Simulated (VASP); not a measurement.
# Zn2CdSe3 (P-4m2) in VASP: single point with PBE

Aim: the single point of Zn2CdSe3 with PBE.

Everything below comes from runs of VASP 6.6.1. Logs are shortened: lines on timing, memory, paths and dates and some standing lists are left out, and cuts for length are marked.

### 1 The cell of the first run

The structure is tetragonal, space group P-4m2 (No. 115). Conventional cell: a = 4.933 Å, b = 4.933 Å, c = 5.776 Å, α = 90.00°, β = 90.00°, γ = 90.00°. Within 3.4 Å of Zn (site symmetry 2mm) lie 6 Se at 2.59 to 3.23 Å and 2 Cd at 3.23 Å. Cd (site symmetry -4m2) has 6 Se at 2.89 to 3.49 Å and 4 Zn at 3.23 Å within 3.8 Å. Se (site symmetry -4m2) has 4 Zn at 2.59 Å and 6 Se at 2.89 to 3.49 Å within 3.5 Å. Se (site symmetry -4m2) has 4 Zn at 2.59 Å and 2 Cd at 2.89 Å and 4 Se at 3.49 Å within 3.5 Å. Within 3.8 Å of Se (site symmetry -4m2) lie 2 Se at 2.89 Å and 4 Zn at 3.23 Å and 4 Cd at 3.49 Å.

The cell was generated, and may not be a known phase.

### 2 Single point, PBE

Input file INCAR:

```
  ALGO = Normal
  EDIFF = 1E-6
  ENCUT = 500
  GGA = PE
  GGA_COMPAT = False
  ISIF = 2
  ISMEAR = 0
  LASPH = True
  LCHARG = True
  LELF = True
  LREAL = False
  LVHAR = True
  LWAVE = False
  NBANDS = 36
  NELM = 120
  PREC = Accurate
  SIGMA = 0.15
```

Input file KPOINTS:

```
k-points
0
Gamma
  3 3 2
```

Input file POSCAR:

```
Zn2CdSe3
1.0
    4.9330505193      0.0000000000      0.0000000000
    0.0000000000      4.9330505193      0.0000000000
    0.0000000000      0.0000000000      5.7764993698
Zn Cd Se
2 1 3
Direct
    0.0000000000      0.5000000000      0.1392332295
    0.5000000000      0.0000000000      0.8607667705
    0.0000000000      0.0000000000      0.5000000000
    0.5000000000      0.5000000000      0.0000000000
    0.0000000000      0.0000000000      0.0000000000
    0.5000000000      0.5000000000      0.5000000000
```

Potentials or basis: VASP PAW PBE potentials, release 64 (Zn, Cd, Se).

Run with:

```
cat potpaw_PBE.64/Zn/POTCAR potpaw_PBE.64/Cd/POTCAR potpaw_PBE.64/Se/POTCAR > POTCAR
mpirun -np 1 vasp_std > vasp.out
```

OUTCAR:

```text
EDIFF = 1E-6
   ENCUT = 500
   GGA = PE
   ISIF = 2
   ISMEAR = 0
   LASPH = True
   LREAL = False
   NELM = 120
   PREC = Accurate

 ion  position               nearest neighbor table
   1  0.000  0.500  0.139-   4 2.59   5 2.59   5 2.59   4 2.59   3 3.23   3 3.23
   2  0.500  0.000  0.861-   4 2.59   5 2.59   4 2.59   5 2.59   3 3.23   3 3.23
   3  0.000  0.000  0.500-   5 2.89   5 2.89   1 3.23   2 3.23   1 3.23   2 3.23
   4  0.500  0.500  0.000-   1 2.59   2 2.59   2 2.59   1 2.59
   5  0.000  0.000  0.000-   1 2.59   2 2.59   1 2.59   2 2.59   3 2.89   3 2.89
   6  0.500  0.500  0.500-

  LATTYP: Found a simple tetragonal cell.
 ALAT       =     4.9330505193
 C/A-ratio  =     1.1709791633

  Lattice vectors:

 A1 = (   4.9330505193,   0.0000000000,   0.0000000000)
 A2 = (   0.0000000000,   4.9330505193,   0.0000000000)
 A3 = (   0.0000000000,   0.0000000000,   5.7764993698)

Analysis of symmetry for initial positions (statically):
=====================================================================
 Subroutine PRICEL returns:
 Original cell was already a primitive cell.

 Routine SETGRP: Setting up the symmetry group for a
 simple tetragonal supercell.

 Subroutine GETGRP returns: Found  8 space group operations
 (whereof  8 operations were pure point group operations)
 out of a pool of 16 trial point group operations.

The static configuration has the point symmetry D_2d.

Analysis of symmetry for dynamics (positions and initial velocities):
=====================================================================
 Subroutine PRICEL returns:
 Original cell was already a primitive cell.

 Routine SETGRP: Setting up the symmetry group for a
 simple tetragonal supercell.

 Subroutine GETGRP returns: Found  8 space group operations
 (whereof  8 operations were pure point group operations)
 out of a pool of 16 trial point group operations.

The dynamic configuration has the point symmetry D_2d.

 Subroutine INISYM returns: Found  8 space group operations
 (whereof  8 operations are pure point group operations),
 and found     1 'primitive' translations

----------------------------------------------------------------------------------------

                                     Primitive cell

  volume of cell :     140.5710

  direct lattice vectors                    reciprocal lattice vectors
     4.933050519  0.000000000  0.000000000     0.202714324  0.000000000  0.000000000
     0.000000000  4.933050519  0.000000000     0.000000000  0.202714324  0.000000000
     0.000000000  0.000000000  5.776499370     0.000000000  0.000000000  0.173115227

  length of vectors
     4.933050519  4.933050519  5.776499370     0.202714324  0.202714324  0.173115227

  position of ions in fractional coordinates (direct lattice)
     0.000000000  0.500000000  0.139233230
     0.500000000  0.000000000  0.860766770
     0.000000000  0.000000000  0.500000000
     0.500000000  0.500000000  0.000000000
     0.000000000  0.000000000  0.000000000
     0.500000000  0.500000000  0.500000000

  ion indices of the primitive-cell ions
   primitive index   ion index
                 1           1
                 2           2
                 3           3
                 4           4
                 5           5
                 6           6

----------------------------------------------------------------------------------------

 KPOINTS: k-points

Automatic generation of k-mesh.
 Grid dimensions read from file:
 generate k-points for:    3    3    2

 Generating k-lattice:

  Cartesian coordinates                     Fractional coordinates (reciprocal lattice)
     0.067571441  0.000000000  0.000000000     0.333333333  0.000000000  0.000000000
     0.000000000  0.067571441  0.000000000     0.000000000  0.333333333  0.000000000
     0.000000000  0.000000000  0.086557614     0.000000000  0.000000000  0.500000000

  Length of vectors
     0.067571441  0.067571441  0.086557614

  Shift w.r.t. Gamma in fractional coordinates (k-lattice)
     0.000000000  0.000000000  0.000000000

 Subroutine IBZKPT returns following result:
 ===========================================

 Found      6 irreducible k-points:

 Following reciprocal coordinates:
            Coordinates               Weight
  0.000000  0.000000  0.000000      1.000000
  0.333333  0.000000  0.000000      4.000000
  0.333333  0.333333  0.000000      4.000000
  0.000000  0.000000  0.500000      1.000000
  0.333333  0.000000  0.500000      4.000000
  0.333333  0.333333  0.500000      4.000000
   k-points           NKPTS =      6   k-points in BZ     NKDIM =      6   number of bands    NBANDS=     36
   number of dos      NEDOS =    301   number of ions     NIONS =      6
   total plane-waves  NPLWV =  54432
   dimension x,y,z NGX =    36 NGY =   36 NGZ =   42
   dimension x,y,z NGXF=    72 NGYF=   72 NGZF=   84
   ions per type =               2   1   3
   NGX,Y,Z   is equivalent  to a cutoff of  12.13, 12.13, 12.09 a.u.
   NGXF,Y,Z  is equivalent  to a cutoff of  24.26, 24.26, 24.17 a.u.
 SYSTEM =  unknown system
   PREC   = accura    normal or accurate (medium, high low for compatibility)
   ISTART =      0    job   : 0-new  1-cont  2-samecut
   ICHARG =      2    charge: 1-file 2-atom 10-const
   ISPIN  =      1    spin polarized calculation?
   LNONCOLLINEAR =      F non collinear calculations
   LSORBIT =      F    spin-orbit coupling
   LASPH  =      T    aspherical Exc in radial PAW
   ENCUT  =  500.0 eV  36.75 Ry    6.06 a.u.   8.99  8.99 10.53*2*pi/ulx,y,z
   NELM   =    120;   NELMIN=  2; NELMDL= -5     # of ELM steps
   EDIFF  = 0.1E-05   stopping-criterion for ELM
   LREAL  =      F    real-space projection
   EDIFFG = 0.1E-04   stopping-criterion for IOM
   NSW    =      0    number of steps for IOM
   IBRION =     -1    ionic relax: 0-MD 1-quasi-New 2-CG
   NFREE  =      0    steps in history (QN), initial steepest desc. (CG)
   ISIF   =      2    stress and relaxation
   ISYM   =      2    0-nonsym 1-usesym 2-fastsym
   POTIM  = 0.5000    time-step for ionic-motion
   TEBEG  =    0.0;   TEEND  =   0.0 temperature during run
   PSTRESS=    0.0 pullay stress
   NELECT =      54.0000    total number of electrons
   NUPDOWN=      -1.0000    fix difference up-down
   EMIN   =  10.00;   EMAX   =-10.00  energy-range for DOS
   EFERMI =   0.00;   METHOD = LEGACY
   ISMEAR =     0;   SIGMA  =   0.15  broadening in eV -4-tet -1-fermi 0-gaus
   EFERMI_NEDOS =   21; number of points for ismear=-14 and -15
   IALGO  =     38    algorithm
   IMIX   =      4    mixing-type and parameters
     AMIX     =   0.40;   BMIX     =  1.00
     AMIX_MAG =   1.60;   BMIX_MAG =  1.00
  volume/ion in A,a.u.               =      23.43       158.10
  Fermi-wavevector in a.u.,A,eV,Ry     =   1.190074  2.248915 19.269621  1.416277
  Thomas-Fermi vector in A             =   2.326167
   LORBIT       =      0    0 simple, 1 ext, 2 COOP (PROOUT), +10 PAW based schemes
   GGA     = PE    functional components
   LHFCALC =     F    Hartree Fock is set to
   AEXX    =    0.0000 exact exchange contribution
   IVDW    =     0    specifies the selected vdW correction
   LEPSILON=     F    determine dielectric tensor
   LRPA    =     F    only Hartree local field effects (RPA)
 non-spin polarized calculation
 Gauss-broadening in eV      SIGMA  =   0.15
  energy-cutoff  :      500.00
  volume of cell :      140.57
 maximum number of plane-waves:      3583
 NGX is ok and might be reduce to    36

 number of electron      53.9999972 magnetization

 Free energy of the ion-electron system (eV)
  ---------------------------------------------------
  ext. energy  EPLUGINS =         0.00000000
  ---------------------------------------------------
  free energy    TOTEN  =       -14.25405487 eV

  energy without entropy =      -14.23325149  energy(sigma->0) =      -14.24365318

 E-fermi :   2.4888     XC(G=0):  -9.6040

 val. band max:        2.1566547089   @ k =   0.3333   0.3333   0.5000
 cond. band min:       2.4938102564   @ k =   0.3333   0.0000   0.0000
 fundamental gap:      0.3371555475
 Fermi energy:         2.4887881810

 k-point     1 :       0.0000    0.0000    0.0000
  band No.  band energies     occupation
      1     -11.7507      2.00000
      2     -10.4510      2.00000
      3      -8.8313      2.00000
      4      -6.0329      2.00000
      5      -6.0329      2.00000
      6      -5.9948      2.00000
[... 28 lines left out ...]
     35       8.1346      0.00000
     36       8.1346      0.00000

 k-point     2 :       0.3333    0.0000    0.0000
  band No.  band energies     occupation
      1     -11.4102      2.00000
      2     -10.7251      2.00000
      3      -8.8291      2.00000
      4      -6.0489      2.00000
      5      -6.0325      2.00000
      6      -5.9897      2.00000
[... 28 lines left out ...]
     35       7.5454      0.00000
     36       9.3927      0.00000

 k-point     3 :       0.3333    0.3333    0.0000
  band No.  band energies     occupation
      1     -11.1741      2.00000
      2     -10.7924      2.00000
      3      -8.8130      2.00000
      4      -6.0467      2.00000
      5      -6.0430      2.00000
      6      -5.9583      2.00000
[... 28 lines left out ...]
     35       8.8578      0.00000
     36       9.6389      0.00000

 k-point     4 :       0.0000    0.0000    0.5000
  band No.  band energies     occupation
      1     -11.5576      2.00000
      2     -10.0395      2.00000
      3      -9.7441      2.00000
      4      -6.2976      2.00000
      5      -6.0473      2.00000
      6      -6.0473      2.00000
[... 28 lines left out ...]
     35       8.3273      0.00000
     36       8.8021      0.00000

 k-point     5 :       0.3333    0.0000    0.5000
  band No.  band energies     occupation
      1     -11.2316      2.00000
      2     -10.3447      2.00000
      3      -9.6791      2.00000
      4      -6.2827      2.00000
      5      -6.0740      2.00000
      6      -6.0468      2.00000
[... 28 lines left out ...]
     35       8.7377      0.00000
     36       9.9951      0.00000

 k-point     6 :       0.3333    0.3333    0.5000
  band No.  band energies     occupation
      1     -11.0218      2.00000
      2     -10.3807      2.00000
      3      -9.6468      2.00000
      4      -6.2686      2.00000
      5      -6.0979      2.00000
      6      -6.0829      2.00000
[... 28 lines left out ...]
     35       9.0665      0.00000
     36       9.5757      0.00000

------------------------ aborting loop because EDIFF is reached ----------------------------------------

  FORCE on cell =-STRESS in cart. coord.  units (eV):
  Direction    XX          YY          ZZ          XY          YZ          ZX
  --------------------------------------------------------------------------------------
  -------------------------------------------------------------------------------------
  Total        0.1361746      0.1361746      0.0956722      0.0000000      0.0000000     -0.0000000
  in kB        1.5520681      1.5520681      1.0904368      0.0000000      0.0000000     -0.0000000
  external PRESSURE =       1.3981910 kB  Pullay stress =       0.0000000 kB

 VOLUME and BASIS-vectors are now :
 -----------------------------------------------------------------------------
  energy-cutoff  :      500.00
  volume of cell :      140.57
      direct lattice vectors                 reciprocal lattice vectors
     4.933050519  0.000000000  0.000000000     0.202714324  0.000000000  0.000000000
     0.000000000  4.933050519  0.000000000     0.000000000  0.202714324  0.000000000
     0.000000000  0.000000000  5.776499370     0.000000000  0.000000000  0.173115227

 POSITION                                       TOTAL-FORCE (eV/Angst)
 -----------------------------------------------------------------------------------
      0.00000      2.46653      0.80428        -0.000000      0.000000      0.010159
      2.46653      0.00000      4.97222         0.000000      0.000000     -0.010159
      0.00000      0.00000      2.88825        -0.000000      0.000000      0.000000
      2.46653      2.46653      0.00000        -0.000000     -0.000000      0.000000
      0.00000      0.00000      0.00000        -0.000000      0.000000      0.000000
      2.46653      2.46653      2.88825        -0.000000      0.000000      0.000000
 -----------------------------------------------------------------------------------
    total drift:                                0.000000     -0.000000      0.000000

  FREE ENERGIE OF THE ION-ELECTRON SYSTEM (eV)
  ---------------------------------------------------
  free  energy   TOTEN  =       -14.2540548679 eV

  energy  without entropy=      -14.2332514947  energy(sigma->0) =      -14.24365318
```

Run time: 28 s. Hardware: 1 thread of Intel Xeon 8481C, shared host; peak memory 0.23 GiB.

Results:

```yaml
Free_energy: -14.2541 eV
Pressure: 0.1 GPa
Largest_force: 0.010 eV/Å
Band_gap_on_the_k_mesh: zero (bands 27 and 28 overlap by 0.82 eV)
```

Forces in eV/Å, atoms in the order of the input:
```
Zn   0.000  0.000  0.010
Zn   0.000  0.000 -0.010
Cd   0.000  0.000  0.000
Se   0.000  0.000  0.000
Se   0.000  0.000  0.000
Se   0.000  0.000  0.000
```

Levels at points of the mesh, in eV from the Fermi level:
```csv
k point,band 24,band 25,band 26,band 27,band 28,band 29,band 30,band 31
"(0.00, 0.00, 0.00)",-1.81,-1.81,-0.91,-0.81,-0.81,0.85,2.99,4.11
"(0.00, 0.00, 0.50)",-1.83,-1.82,-1.15,-1.15,-0.42,0.15,1.11,3.17
```

Caveat: the k points lie up to 0.54 Å⁻¹ apart, too coarse for converged energies and pressures of a metal.

The gap in the log of VASP goes by the Fermi energy; the results here count the filled bands.